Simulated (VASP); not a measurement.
The system is MgZr2O3.

```xyz
6
Lattice="4.1387 0.0000 0.0000 0.0000 4.1387 0.0000 0.0000 0.0000 4.6142" Properties=species:S:1:pos:R:3 pbc="T T T"
Mg    2.0694    2.0694    1.6810
Zr    0.0000    2.0694    4.4587
Zr    2.0694    0.0000    4.4587
O     0.0000    2.0694    1.5097
O     2.0694    0.0000    1.5097
O     0.0000    0.0000    0.7323
```

The cell was generated, and may not be a known phase.

* Program: VASP 6.6.1
* Task: relaxation of cell and atoms
* Functional: PBE
* Potentials or basis: VASP PAW PBE potentials, release 64 (Mg, Zr_sv, O)
* Cutoff: 600 eV
* k mesh: 3 × 3 × 3
* Occupations: gaussian, width 0.15 eV
* Spin: no spin polarisation

At the start: pressure 44.2 GPa; volume 13.17 Å³/atom.

**Question.** Where does the relaxation end?

**Answer.** Over 21 steps the energy falls by 1433.4 meV/atom and the volume is 13.75 Å³/atom (+4.4 %); space group P4mm (No. 99, to 0.1 Å) before, P4/mmm (No. 123, to 0.1 Å).

Step by step:
```
step  energy change (eV)  largest force (eV/Å)  pressure (GPa)  volume (Å³)
   1              0.0000               11.4212           44.17        79.04
   2             -0.0889                4.5829          -25.56       127.67
   3             -0.5496                4.7920          -25.19       120.60
   4             -1.0440                4.9948          -24.52       114.38
   5             -3.0948                5.8026          -16.84        95.69
   6             -3.7542                6.4109           -3.95        87.12
   7             -6.5472                4.2626           -6.98        87.95
   8             -7.3258                0.9244            4.94        87.66
   9             -7.7529                2.0796           -3.46        88.07
  10             -7.7749                1.7836           -2.35        88.02
  11             -8.4587                0.6170           -2.75        85.77
  12             -8.4590                0.5751           -2.87        85.82
  13             -8.5759                0.2483           -0.35        82.49
  14             -8.5836                0.2336           -1.10        83.15
  15             -8.5895                0.1633            1.60        81.80
  16             -8.5909                0.1848            0.76        82.20
  17             -8.5965                0.1084            0.36        82.42
  18             -8.5979                0.1293            0.10        82.60
  19             -8.5990                0.1024           -0.37        82.75
  20             -8.5990                0.1048           -0.33        82.74
  21             -8.6001                0.0589            0.11        82.49
```

Final structure:
```
Mg Zr O
1.0
     4.39776    0.00000    0.00000
     0.00000    4.39776    0.00000
     0.00000    0.00000    4.26537
Mg Zr O
1 2 3
Direct
  0.50000 0.50000 0.43378
  0.00000 0.50000 0.93387
  0.50000 0.00000 0.93387
  0.00000 0.50000 0.43510
  0.50000 0.00000 0.43510
  0.00000 0.00000 0.93832
```

Caveat: the k points lie up to 0.49 Å⁻¹ apart in the final cell; the relaxation stopped at a loose force limit of 0.08 eV/Å, so its end isn't a converged minimum.

Run time: the PBE cell relaxation behind this (6 atoms in its input) took 12 min (wall time) on one MPI rank of Intel Xeon 8259CL. Launch command: `mpirun -np 1 vasp_std > vasp.out`. The host was shared with other jobs.
